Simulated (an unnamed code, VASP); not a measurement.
One calculation of Zr, two programs

```
Zr
1.0
     0.54967    2.56064    2.56064
     2.56064    0.54967    2.56064
     2.56064    2.56064    0.54967
Zr
1
Direct
  0.00000 0.00000 0.00000
```

Alike in both runs: task single point; functional PBE; k mesh 20 × 20 × 20; occupations gaussian, width 0.15 eV; no spin polarisation.

|  | VASP | unnamed code |
| --- | --- | --- |
| version | VASP 6.6.1 | unnamed code |
| potentials or method | VASP PAW PBE potentials, release 64 (Zr_sv) | scalar-relativistic, plane waves, PAW |
| plane-wave cutoff (eV) | 520 | 420 |
| valence electrons in the cell | 12 | 12 |

```csv
,VASP,unnamed code,unnamed code less VASP
gap on the k mesh at the Fermi level (eV),none,none,-
pressure (GPa),4.6,4.5,-0.09
"traceless stress, the component that is largest in VASP (GPa)",-9.31,-9.26,+0.053
```

A gap of «none» marks a metal or a gap that the smearing closes.
